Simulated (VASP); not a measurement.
# Ti4S in VASP: relaxation of the atoms with PBE

Aim: the relaxation of the atoms of Ti4S with PBE.

All numbers are computed with VASP 6.6.1; they aren't measurements. Logs are shortened: lines on timing, memory, paths and dates and some standing lists are left out, and cuts for length are marked.

### 1 The cell of the first run

The cell holds a slab with vacuum, 5 atoms: a = 2.908 Å, b = 4.112 Å, c = 19.654 Å, α = 90.00°, β = 90.00°, γ = 90.00°.

### 2 Relaxation of the atoms, PBE

INCAR reads:

```
  ALGO = Fast
  DIPOL = 0.5 0.5 0.343
  EDIFF = 1E-6
  EDIFFG = -0.025
  ENCUT = 520
  GGA = PE
  IBRION = 2
  IDIPOL = 3
  ISIF = 2
  ISMEAR = 0
  LASPH = T
  LCHARG = F
  LDIPOL = T
  LREAL = F
  LWAVE = F
  NELM = 80
  NSW = 36
  PREC = Accurate
  SIGMA = 0.1
```

KPOINTS reads:

```
k-points
0
Gamma
  9 7 1
```

POSCAR reads:

```
Ti4S
1.0
    2.9075446931      0.0000000000      0.0000000000
    0.0000000000      4.1118891382      0.0000000000
    0.0000000000      0.0000000000     19.6535692527
Ti S
4 1
Selective dynamics
Direct
    0.5000000000      0.5000000000      0.2035253723  F F F
    0.0000000000      0.0000000000      0.2774952618  F F F
    0.5000000000      0.5000000000      0.3439484692  F F F
    0.0000000000      0.0000000000      0.4148645545  F F F
    0.0000000000      0.5000000000      0.4749045394  F F T
```

Potentials or basis: VASP PAW PBE potentials, release 64 (Ti_sv, S).

Command:

```sh
cat potpaw_PBE.64/Ti_sv/POTCAR potpaw_PBE.64/S/POTCAR > POTCAR
mpirun -np 1 vasp_std > vasp.out
```

OUTCAR:

```text
EDIFF = 1E-6
   EDIFFG = -0.025
   ENCUT = 520
   GGA = PE
   IBRION = 2
   ISIF = 2
   ISMEAR = 0
   LASPH = T
   LREAL = F
   NELM = 80
   NSW = 36
   PREC = Accurate

 ion  position               nearest neighbor table
   1  0.500  0.500  0.204-   3 2.76   2 2.91   2 2.91   2 2.91   2 2.91
   2  0.000  0.000  0.277-   4 2.70   3 2.84   3 2.84   3 2.84   3 2.84   1 2.91   1 2.91   1 2.91
                             1 2.91
   3  0.500  0.500  0.344-   1 2.76   2 2.84   2 2.84   2 2.84   2 2.84   4 2.88   4 2.88   4 2.88
                             4 2.88
   4  0.000  0.000  0.415-   5 2.37   5 2.37   2 2.70   3 2.88   3 2.88   3 2.88   3 2.88
   5  0.000  0.500  0.475-   4 2.37   4 2.37

  LATTYP: Found a simple orthorhombic cell.
 ALAT       =     2.9075446931
 B/A-ratio  =     1.4142135624
 C/A-ratio  =     6.7595071881

  Lattice vectors:

 A1 = (   2.9075446931,   0.0000000000,   0.0000000000)
 A2 = (   0.0000000000,   4.1118891382,   0.0000000000)
 A3 = (   0.0000000000,   0.0000000000,  19.6535692527)

Analysis of symmetry for initial positions (statically):
=====================================================================
 Subroutine PRICEL returns:
 Original cell was already a primitive cell.

 Routine SETGRP: Setting up the symmetry group for a
 simple orthorhombic supercell.

 Subroutine GETGRP returns: Found  4 space group operations
 (whereof  4 operations were pure point group operations)
 out of a pool of  8 trial point group operations.

The static configuration has the point symmetry C_2v.

Analysis of symmetry for dynamics (positions and initial velocities):
=====================================================================
 Subroutine PRICEL returns:
 Original cell was already a primitive cell.

 Routine SETGRP: Setting up the symmetry group for a
 simple orthorhombic supercell.

 Subroutine GETGRP returns: Found  4 space group operations
 (whereof  4 operations were pure point group operations)
 out of a pool of  8 trial point group operations.

The dynamic configuration has the point symmetry C_2v.

Analysis of constrained symmetry for selective dynamics:
=====================================================================
 Subroutine PRICEL returns:
 Original cell was already a primitive cell.

 Routine SETGRP: Setting up the symmetry group for a
 simple orthorhombic supercell.

 Subroutine GETGRP returns: Found  4 space group operations
 (whereof  4 operations were pure point group operations)
 out of a pool of  8 trial point group operations.

The constrained configuration has the point symmetry C_2v.

 Subroutine INISYM returns: Found  4 space group operations
 (whereof  4 operations are pure point group operations),
 and found     1 'primitive' translations

----------------------------------------------------------------------------------------

                                     Primitive cell

  volume of cell :     234.9683

  direct lattice vectors                    reciprocal lattice vectors
     2.907544693  0.000000000  0.000000000     0.343932804  0.000000000  0.000000000
     0.000000000  4.111889138  0.000000000     0.000000000  0.243197218  0.000000000
     0.000000000  0.000000000 19.653569253     0.000000000  0.000000000  0.050881343

  length of vectors
     2.907544693  4.111889138 19.653569253     0.343932804  0.243197218  0.050881343

  position of ions in fractional coordinates (direct lattice)
     0.500000000  0.500000000  0.203525372
     0.000000000  0.000000000  0.277495262
     0.500000000  0.500000000  0.343948469
     0.000000000  0.000000000  0.414864554
     0.000000000  0.500000000  0.474904539

  ion indices of the primitive-cell ions
   primitive index   ion index
                 1           1
                 2           2
                 3           3
[... 22 lines left out ...]
     0.000000000  0.000000000  0.000000000

 Subroutine IBZKPT returns following result:
 ===========================================

 Found     20 irreducible k-points:

 Following reciprocal coordinates:
            Coordinates               Weight
  0.000000  0.000000  0.000000      1.000000
  0.111111  0.000000  0.000000      2.000000
  0.222222  0.000000  0.000000      2.000000
  0.333333  0.000000  0.000000      2.000000
  0.444444  0.000000  0.000000      2.000000
  0.000000  0.142857  0.000000      2.000000
[... 12 lines left out ...]
  0.333333  0.428571  0.000000      4.000000
  0.444444  0.428571  0.000000      4.000000
   k-points           NKPTS =     20   k-points in BZ     NKDIM =     20   number of bands    NBANDS=     32
   number of dos      NEDOS =    301   number of ions     NIONS =      5
   total plane-waves  NPLWV = 115200
   dimension x,y,z NGX =    24 NGY =   32 NGZ =  150
   dimension x,y,z NGXF=    48 NGYF=   64 NGZF=  300
   ions per type =               4   1
   NGX,Y,Z   is equivalent  to a cutoff of  13.72, 12.94, 12.69 a.u.
   NGXF,Y,Z  is equivalent  to a cutoff of  27.45, 25.88, 25.38 a.u.
 SYSTEM =  unknown system
   PREC   = accura    normal or accurate (medium, high low for compatibility)
   ISTART =      0    job   : 0-new  1-cont  2-samecut
   ICHARG =      2    charge: 1-file 2-atom 10-const
   ISPIN  =      1    spin polarized calculation?
   LNONCOLLINEAR =      F non collinear calculations
   LSORBIT =      F    spin-orbit coupling
   LASPH  =      T    aspherical Exc in radial PAW
   ENCUT  =  520.0 eV  38.22 Ry    6.18 a.u.   5.41  7.65 36.54*2*pi/ulx,y,z
   NELM   =     80;   NELMIN=  2; NELMDL= -5     # of ELM steps
   EDIFF  = 0.1E-05   stopping-criterion for ELM
   LREAL  =      F    real-space projection
   EDIFFG = -.3E-01   stopping-criterion for IOM
   NSW    =     36    number of steps for IOM
   IBRION =      2    ionic relax: 0-MD 1-quasi-New 2-CG
   NFREE  =      1    steps in history (QN), initial steepest desc. (CG)
   ISIF   =      2    stress and relaxation
   ISYM   =      2    0-nonsym 1-usesym 2-fastsym
   POTIM  = 0.5000    time-step for ionic-motion
   TEBEG  =    0.0;   TEEND  =   0.0 temperature during run
   PSTRESS=    0.0 pullay stress
   NELECT =      54.0000    total number of electrons
   NUPDOWN=      -1.0000    fix difference up-down
   EMIN   =  10.00;   EMAX   =-10.00  energy-range for DOS
   EFERMI =   0.00;   METHOD = LEGACY
   ISMEAR =     0;   SIGMA  =   0.10  broadening in eV -4-tet -1-fermi 0-gaus
   EFERMI_NEDOS =   21; number of points for ismear=-14 and -15
   IALGO  =     68    algorithm
   IMIX   =      4    mixing-type and parameters
     AMIX     =   0.40;   BMIX     =  1.00
     AMIX_MAG =   1.60;   BMIX_MAG =  1.00
  volume/ion in A,a.u.               =      46.99       317.13
  Fermi-wavevector in a.u.,A,eV,Ry     =   1.002774  1.894968 13.681412  1.005555
  Thomas-Fermi vector in A             =   2.135283
   LORBIT       =      0    0 simple, 1 ext, 2 COOP (PROOUT), +10 PAW based schemes
   GGA     = PE    functional components
   LHFCALC =     F    Hartree Fock is set to
   AEXX    =    0.0000 exact exchange contribution
   IVDW    =     0    specifies the selected vdW correction
   LEPSILON=     F    determine dielectric tensor
   LRPA    =     F    only Hartree local field effects (RPA)
 conjugate gradient relaxation of ions
 non-spin polarized calculation
 RMM-DIIS sequential band-by-band and
 Gauss-broadening in eV      SIGMA  =   0.10
  energy-cutoff  :      520.00
  volume of cell :      234.97
 maximum number of plane-waves:      6369
 NGX is ok and might be reduce to    24

--------------------------------------- Ionic step        1  -------------------------------------------

 number of electron      54.0000012 magnetization

 Free energy of the ion-electron system (eV)
  ---------------------------------------------------
  ext. energy  EPLUGINS =         0.00000000
  ---------------------------------------------------
  free energy    TOTEN  =       -34.91117889 eV

  energy without entropy =      -34.88283935  energy(sigma->0) =      -34.89700912

------------------------ aborting loop because EDIFF is reached ----------------------------------------

  FORCE on cell =-STRESS in cart. coord.  units (eV):
  Direction    XX          YY          ZZ          XY          YZ          ZX
  --------------------------------------------------------------------------------------
  -------------------------------------------------------------------------------------
  Total        2.9407871     -0.9822799     -2.5178557      0.0000000      0.0000000      0.0000000
  in kB       20.0523347     -6.6978681    -17.1684932      0.0000000      0.0000000      0.0000000
  external PRESSURE =      -1.2713422 kB  Pullay stress =       0.0000000 kB
[... 137 lines left out ...]
  FREE ENERGIE OF THE ION-ELECTRON SYSTEM (eV)
  ---------------------------------------------------
  free  energy   TOTEN  =       -34.9413327416 eV

  energy  without entropy=      -34.9089321037  energy(sigma->0) =      -34.92513242

 dipolmoment           0.000000      0.000000     -0.076069 electrons x Angstroem

--------------------------------------- Ionic step        5  -------------------------------------------

 number of electron      54.0000013 magnetization

------------------------ aborting loop because EDIFF is reached ----------------------------------------
[... 34 lines left out ...]
--------------------------------------- Ionic step        6  -------------------------------------------

 number of electron      54.0000014 magnetization

 dipolmoment           0.000000      0.000000      0.055594 electrons x Angstroem

 Free energy of the ion-electron system (eV)
  ---------------------------------------------------
  ext. energy  EPLUGINS =         0.00000000
  ---------------------------------------------------
  free energy    TOTEN  =       -35.09559954 eV

  energy without entropy =      -35.06542157  energy(sigma->0) =      -35.08051056

 E-fermi :   0.6459     XC(G=0):  -4.9178

 val. band max:        0.6074515955   @ k =   0.3333   0.0000   0.0000
 cond. band min:       0.6727132358   @ k =   0.2222   0.1429   0.0000
 fundamental gap:      0.0652616402
 Fermi energy:         0.6458833129

 k-point     1 :       0.0000    0.0000    0.0000
  band No.  band energies     occupation
      1     -56.3783      2.00000
      2     -56.1104      2.00000
      3     -56.0026      2.00000
      4     -55.8822      2.00000
      5     -32.7787      2.00000
      6     -32.7143      2.00000
[... 689 lines left out ...]
     31       1.4164      0.00000
     32       1.6886      0.00000

------------------------ aborting loop because EDIFF is reached ----------------------------------------

 vacuum level on the upper side and lower side of the slab       (xc-potential included)         0.399        -0.420

  FORCE on cell =-STRESS in cart. coord.  units (eV):
  Direction    XX          YY          ZZ          XY          YZ          ZX
  --------------------------------------------------------------------------------------
  -------------------------------------------------------------------------------------
  Total        4.3996480      4.1356156     -0.4528242      0.0000000      0.0000000      0.0000000
  in kB       29.9998638     28.1995071     -3.0876705      0.0000000      0.0000000      0.0000000
  external PRESSURE =      18.3705668 kB  Pullay stress =       0.0000000 kB
[... 20 lines left out ...]
  FREE ENERGIE OF THE ION-ELECTRON SYSTEM (eV)
  ---------------------------------------------------
  free  energy   TOTEN  =       -35.0955995410 eV

  energy  without entropy=      -35.0654215691  energy(sigma->0) =      -35.08051056

 reached required accuracy - stopping structural energy minimisation

 vacuum level on the upper side and lower side of the slab         4.823         3.982
```

Run time: 45 min. Hardware: 1 thread of Oxide Virtual Turin-like, shared host; peak memory 0.39 GiB.

Results:

- Free energy: -35.0956 eV
- Energy gained by relaxing: 36.9 meV/atom
- Ionic steps: 6
- Band gap on the k mesh: zero (bands 27 and 28 overlap by 0.42 eV)

Step by step:
```tsv
step	energy change (eV)	largest force on free atoms (eV/Å)	pressure (GPa)
1	0.0000	1.2039	-0.13
2	-0.0640	0.9858	0.29
3	-0.1712	0.3432	1.30
4	-0.0302	1.3315	3.73
5	-0.1841	0.0517	1.75
6	-0.1844	0.0033	1.84
```

Final structure:
```xyz
5
Lattice="2.9075 0.0000 0.0000 0.0000 4.1119 0.0000 0.0000 0.0000 19.6536" Properties=species:S:1:pos:R:3 pbc="T T T"
Ti    1.4538    2.0559    4.0000
Ti    0.0000    0.0000    5.4538
Ti    1.4538    2.0559    6.7598
Ti    0.0000    0.0000    8.1536
S     0.0000    2.0559    9.0399
```

Levels at points of the mesh, in eV from the Fermi level:
```
           k point  band 25  band 26  band 27  band 28  band 29  band 30
(0.00, 0.00, 0.00)    -0.34    -0.06     0.10     0.37     0.38     0.68
```

The gap in the log of VASP goes by the Fermi energy; the results here count the filled bands.